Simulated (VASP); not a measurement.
Here is a VASP 6.6.1 calculation.

Contents of INCAR:

```
ALGO = Normal
EDIFF = 1E-6
EDIFFG = -0.04
ENCUT = 600
GGA = PE
IBRION = 2
ISIF = 3
ISMEAR = 0
LASPH = True
LCHARG = False
LREAL = False
LWAVE = False
NELM = 100
NSW = 90
PREC = Accurate
SIGMA = 0.1
```

The input KPOINTS:

```
k-points
0
Gamma
  4 4 4
```

The input POSCAR:

```
Al3InAs4
1.0
    3.9005255000      0.0000000000      0.0000000000
    0.0000000000      3.9005255000      5.5161760600
    0.0000000000     -3.9005255000      5.5161760600
Al In As
3 1 4
Direct
    0.0000000000      0.0000000000      0.0000000000
    0.5000000000      0.5000000000      0.0000000000
    0.5000000000      0.0000000000      0.5000000000
    0.0000000000      0.5000000000      0.5000000000
    0.0000000000      0.8750000000      0.3750000000
    0.5000000000      0.3750000000      0.3750000000
    0.0000000000      0.3750000000      0.8750000000
    0.5000000000      0.8750000000      0.8750000000
```

Potentials or basis: VASP PAW PBE potentials, release 64 (Al, In_d, As).

The run is started by

```console
$ cat potpaw_PBE.64/Al/POTCAR potpaw_PBE.64/In_d/POTCAR potpaw_PBE.64/As/POTCAR > POTCAR
$ mpirun -np 1 vasp_std > vasp.out
```

What does it give for the relaxed volume?

24.99 Å³/atom.

What does it give for the space group after relaxing (to 0.1 Å)?

Amm2 (No. 38).

Stress tensor (GPa, compression positive):
```
-0.06  0.00  0.00
 0.00 -0.18  0.00
 0.00  0.00 -0.19
```

Caveat: the volume moved by over 15 % at a fixed basis, so the end points are rough.

Run time: the PBE cell relaxation behind this (8 atoms in its input) took 4.8 min of wall time on one MPI rank of Intel Xeon 6975P-C (Granite Rapids). The host was shared with other jobs.
